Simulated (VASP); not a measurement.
# AlCu (Pm-3m) in VASP: further runs, part 2 of 2

VASP 6.6.1.

### 3 Single point, r2SCAN

This run uses another cell than the first one, of 12.93 Å³/atom.

Input file POSCAR:

```
AlCu
1.0
    2.9568314331      0.0000000000      0.0000000000
    0.0000000000      2.9568314331      0.0000000000
    0.0000000000      0.0000000000      2.9568314331
Al Cu
1 1
Direct
    0.0000000000      0.0000000000      0.0000000000
    0.5000000000      0.5000000000      0.5000000000
```

Input file INCAR.step1:

```
PREC     = Accurate       # precision mode
ENCUT    = 660            # plane-wave cutoff, eV
ISMEAR   = 0              # smearing method
SIGMA    = 0.15           # smearing width, eV
LREAL    = False          # projectors in reciprocal space
LASPH    = True           # aspherical terms in the spheres
NELM     = 120            # most SCF steps
NBANDS   = 14             # bands
GGA      = PE             # functional
ALGO     = Normal         # electronic algorithm
EDIFF    = 1E-5           # SCF threshold, eV
LWAVE    = True           # write WAVECAR
LCHARG   = False          # write CHGCAR
GGA_COMPAT= False
```

Input file INCAR.step2:

```
PREC     = Accurate       # precision mode
ENCUT    = 660            # plane-wave cutoff, eV
EDIFF    = 1E-6           # SCF threshold, eV
ISMEAR   = 0              # smearing method
SIGMA    = 0.15           # smearing width, eV
LREAL    = False          # projectors in reciprocal space
LASPH    = True           # aspherical terms in the spheres
NELM     = 120            # most SCF steps
ALGO     = Normal         # electronic algorithm
ISIF     = 2              # what is computed and relaxed
LWAVE    = False          # write WAVECAR
LCHARG   = False          # write CHGCAR
METAGGA  = R2SCAN         # meta-GGA
LMIXTAU  = True         
NBANDS   = 14             # bands
ISTART   = 1            
GGA_COMPAT= False
```

Input file KPOINTS:

```
regular mesh
0
Gamma
  16 16 16
```

Potentials or basis: VASP PAW PBE potentials, release 64 (Al, Cu).

On the command line:

```console
$ cat potpaw_PBE.64/Al/POTCAR potpaw_PBE.64/Cu/POTCAR > POTCAR
$ cp INCAR.step1 INCAR
$ mpirun -np 1 vasp_std > vasp.out
$ cp INCAR.step2 INCAR
$ mpirun -np 1 vasp_std > vasp.out
```

OUTCAR:

```text
PREC = Accurate
   ENCUT = 660
   EDIFF = 1E-6
   ISMEAR = 0
   LREAL = False
   LASPH = True
   NELM = 120
   ISIF = 2
   METAGGA = R2SCAN
   ISTART = 1

 ion  position               nearest neighbor table
   1  0.000  0.000  0.000-   2 2.56   2 2.56   2 2.56   2 2.56   2 2.56   2 2.56   2 2.56   2 2.56

   2  0.500  0.500  0.500-   1 2.56   1 2.56   1 2.56   1 2.56   1 2.56   1 2.56   1 2.56   1 2.56

  LATTYP: Found a simple cubic cell.
 ALAT       =     2.9568314331

  Lattice vectors:

 A1 = (   2.9568314331,   0.0000000000,   0.0000000000)
 A2 = (   0.0000000000,   2.9568314331,   0.0000000000)
 A3 = (   0.0000000000,   0.0000000000,   2.9568314331)

Analysis of symmetry for initial positions (statically):
=====================================================================
 Subroutine PRICEL returns:
 Original cell was already a primitive cell.

 Routine SETGRP: Setting up the symmetry group for a
 simple cubic supercell.

 Subroutine GETGRP returns: Found 48 space group operations
 (whereof 48 operations were pure point group operations)
 out of a pool of 48 trial point group operations.

[... 177 lines left out ...]
      6       5.3608      2.00000
      7      13.7482      0.00000
      8      13.7482      0.00000
      9      13.7482      0.00000
     10      16.0598      0.00000
     11      16.0598      0.00000
     12      21.2611      0.00000
     13      29.3110      0.00000
     14      29.3110      0.00000
[... 377 lines left out ...]
      1       1.5504      2.00000
      2       1.6098      2.00000
      3       4.5475      2.00000
      4       4.8908      2.00000
      5       4.8993      2.00000
      6       5.3528      2.00000
      7       6.1283      2.00000
      8      15.1822      0.00000
      9      15.8713      0.00000
     10      18.5733      0.00000
     11      19.1008      0.00000
     12      19.7002      0.00000
     13      23.1149      0.00000
     14      24.4076      0.00000

 [... further k-points ...]

------------------------ aborting loop because EDIFF is reached ----------------------------------------

  FORCE on cell =-STRESS in cart. coord.  units (eV):
  Direction    XX          YY          ZZ          XY          YZ          ZX
  --------------------------------------------------------------------------------------
  -------------------------------------------------------------------------------------
  Total        0.0075754      0.0075754      0.0075754     -0.0000000      0.0000000      0.0000000
  in kB        0.4695028      0.4695028      0.4695028     -0.0000000      0.0000000      0.0000000
  external PRESSURE =       0.4695028 kB  Pullay stress =       0.0000000 kB

 VOLUME and BASIS-vectors are now :
 -----------------------------------------------------------------------------
  energy-cutoff  :      660.00
  volume of cell :       25.85
      direct lattice vectors                 reciprocal lattice vectors
     2.956831433  0.000000000  0.000000000     0.338199868  0.000000000  0.000000000
     0.000000000  2.956831433  0.000000000     0.000000000  0.338199868  0.000000000
     0.000000000  0.000000000  2.956831433     0.000000000  0.000000000  0.338199868

 POSITION                                       TOTAL-FORCE (eV/Angst)
 -----------------------------------------------------------------------------------
      0.00000      0.00000      0.00000         0.000000      0.000000      0.000000
      1.47842      1.47842      1.47842         0.000000      0.000000      0.000000
 -----------------------------------------------------------------------------------
    total drift:                                0.000000      0.000000      0.000000

  FREE ENERGIE OF THE ION-ELECTRON SYSTEM (eV)
  ---------------------------------------------------
  free  energy   TOTEN  =       -17.9059523919 eV

  energy  without entropy=      -17.8997160255  energy(sigma->0) =      -17.90283421
```

OSZICAR.step1:

```text
N       E                     dE             d eps       ncg     rms          rms(c)
DAV:   1     0.603098822888E+02    0.60310E+02   -0.70991E+03  4764   0.155E+03
DAV:   2    -0.706666936011E+01   -0.67377E+02   -0.61026E+02  4878   0.234E+02
DAV:   3    -0.964426429807E+01   -0.25776E+01   -0.25084E+01  5960   0.494E+01
DAV:   4    -0.968928048610E+01   -0.45016E-01   -0.44991E-01  5692   0.540E+00
DAV:   5    -0.969089184958E+01   -0.16114E-02   -0.16113E-02  6828   0.108E+00    0.123E+01
DAV:   6    -0.102655901940E+02   -0.57470E+00   -0.40922E+01  5430   0.160E+02    0.961E+00
DAV:   7    -0.780041113929E+01    0.24652E+01   -0.78814E+00  5694   0.747E+01    0.118E+00
DAV:   8    -0.776966327942E+01    0.30748E-01   -0.52048E-01  6416   0.167E+01    0.118E+00
DAV:   9    -0.774815576854E+01    0.21508E-01   -0.79185E-02  6038   0.671E+00    0.536E-02
DAV:  10    -0.774833408010E+01   -0.17831E-03   -0.13749E-03  6500   0.422E-01    0.607E-02
DAV:  11    -0.774826312857E+01    0.70952E-04   -0.30383E-04  6466   0.440E-01    0.529E-03
DAV:  12    -0.774826310433E+01    0.24241E-07   -0.57173E-06  2910   0.267E-02
   1 F= -.77482631E+01 E0= -.77450257E+01  d E =-.647486E-02
```

Wall time 7.8 min (1 thread of Intel Xeon (Emerald Rapids), shared host); peak memory 0.23 GiB.

What came out:

* Free energy: -17.9060 eV
* Pressure: 0.0 GPa
* Band gap on the k mesh: zero (bands 7 and 8 overlap by 5.07 eV)

Caveat: the PAW data sets were made with another functional, which shifts forces and pressure a little.
